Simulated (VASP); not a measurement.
Here is a VASP 6.6.1 calculation.

INCAR

```
ALGO     = Normal         # electronic algorithm
EDIFF    = 1E-6           # SCF threshold, eV
ENCUT    = 520            # plane-wave cutoff, eV
GGA      = PE             # functional
ISIF     = 2              # what is computed and relaxed
ISMEAR   = 0              # smearing method
LASPH    = T              # aspherical terms in the spheres
LCHARG   = F              # write CHGCAR
LREAL    = F              # projectors in reciprocal space
LWAVE    = F              # write WAVECAR
NBANDS   = 34             # bands
NELM     = 60             # most SCF steps
PREC     = Accurate       # precision mode
SIGMA    = 0.1            # smearing width, eV
```

File KPOINTS:

```
k-points
0
Gamma
  10 10 10
```

Contents of POSCAR:

```
In2GeS2
1.0
   -2.6494153898      2.6494153898      4.2820491009
    2.6494153898     -2.6494153898      4.2820491009
    2.6494153898      2.6494153898     -4.2820491009
In Ge S
2 1 2
Direct
    0.8359799893      0.8359799893      0.0000000000
    0.1640200107      0.1640200107      0.0000000000
    0.5000000000      0.5000000000      0.0000000000
    0.7500000000      0.2500000000      0.5000000000
    0.2500000000      0.7500000000      0.5000000000
```

Potentials or basis: VASP PAW PBE potentials, release 64 (In_d, Ge_d, S).

Run with:

```console
$ cat potpaw_PBE.64/In_d/POTCAR potpaw_PBE.64/Ge_d/POTCAR potpaw_PBE.64/S/POTCAR > POTCAR
$ mpirun -np 1 vasp_std > vasp.out
```

Predict the pressure.

0.0 GPa.

Predict the band gap on the k mesh.

zero (bands 26 and 27 overlap by 1.05 eV).

Estimate the largest force.

0.003 eV/Å.

Forces in eV/Å, atoms in the order of the input:
```
In   0.000  0.000  0.003
In   0.000  0.000 -0.003
Ge   0.000  0.000  0.000
S    0.000  0.000  0.000
S    0.000  0.000  0.000
```

Caveat: spin-orbit coupling is left out, which moves the levels of the heavy elements.

Timing: the PBE single point behind this (5 atoms in its input) took 10 min on one MPI rank of Intel Xeon Platinum 8259CL (Skylake/Cascade Lake). The host was shared with other jobs, which can slow a run.
